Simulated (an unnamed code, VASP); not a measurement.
**Two plane-wave programs on Ti5SiMo**

```
Ti Si Mo
1.0
     5.32761    0.00000    0.00000
    -2.66381    4.61385    0.00000
     0.00000    0.00000    4.70757
Ti Si Mo
5 1 1
Direct
  0.00000 0.00000 0.75121
  0.00000 0.00000 0.24879
  0.49635 0.99271 0.00000
  0.49635 0.50365 0.00000
  0.00729 0.50365 0.00000
  0.66667 0.33333 0.50000
  0.33333 0.66667 0.50000
```

Alike in both runs: functional PBE; k mesh 4 × 4 × 4; occupations gaussian, width 0.2 eV; no spin polarisation.

The unnamed code relaxed the structure, and its values are those at the end. VASP's run is a single point on that final structure, the one shown.

```csv
,VASP,unnamed code
version,VASP 6.6.1,unnamed code
potentials or method,"VASP PAW PBE potentials, release 64 (Ti_sv, Si, Mo_sv)","scalar-relativistic, plane waves, PAW"
plane-wave cutoff (eV),500,420
valence electrons in the cell,78,78
```

```tsv
	VASP	unnamed code	unnamed code less VASP
gap on the k mesh at the Fermi level (eV)	none	none	-
pressure (GPa)	0.0	0.2	+0.16
rms of the force components (eV/Å)	0.013	0.017	+0.0038
```

A gap of «none» marks a metal or a gap that the smearing closes. The functional is the same, so the differences come from potentials, cutoffs and numerics.

How long it took:

- unnamed code: 21 s of wall time on 1 thread of an Intel Xeon 6975P-C (Granite Rapids), started by `dft run input.yaml --threads 1 --pin off --max-ram 2560MiB --backend cpu --events-out ev --progress --plain --runs-dir out`.

Each run was timed once on a host shared with other jobs, which can slow it. The unnamed code's time covers its whole relaxation, of 7 steps. The unnamed code was a development build.
